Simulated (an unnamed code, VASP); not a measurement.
**CoBr in VASP and in the unnamed code**

```xyz
2
Lattice="3.5048 0.0000 0.0000 -1.7524 3.0352 0.0000 0.0000 0.0000 4.4911" Properties=species:S:1:pos:R:3 pbc="T T T"
Co    0.0000    0.0000    0.0000
Br    0.0000    0.0000    2.2456
```

Alike in both runs: functional PBE; k mesh 12 × 12 × 10; occupations gaussian, width 0.1 eV; collinear spin.

The unnamed code relaxed the structure, and its values are those at the end. VASP's run is a single point on that final structure, the one shown.

```csv
,VASP,unnamed code
version,VASP 6.6.1,unnamed code
potentials or method,"VASP PAW PBE potentials, release 64 (Co, Br)","scalar-relativistic, plane waves, PAW"
plane-wave cutoff (eV),520,420
valence electrons in the cell,16,24
```

```tsv
	VASP	unnamed code	unnamed code less VASP
gap on the k mesh at the Fermi level (eV)	none	none	-
pressure (GPa)	0.1	0.0	-0.12
net moment per atom (μB)	1.02	1.02	+0.002
size of the moment on the site where the two differ most (μB)	1.94	1.90	-0.033
```

Site moments also hang on the region over which each program counts them. A gap of «none» marks a metal or a gap that the smearing closes. VASP's potentials hold 16 valence electrons a cell and the unnamed code's 24, so a difference there can come from the potentials and not from the codes.

How long it took:

- unnamed code: 54 s of wall time on 1 thread of an Arm Neoverse V1, started by `dft run input.yaml --threads 1 --pin off --max-ram 2560MiB --backend cpu --events-out ev --progress --plain --runs-dir out`.

Each run was timed once on a shared host, so it is rough. The unnamed code's time covers its whole relaxation, of 4 steps. The unnamed code was a development build.
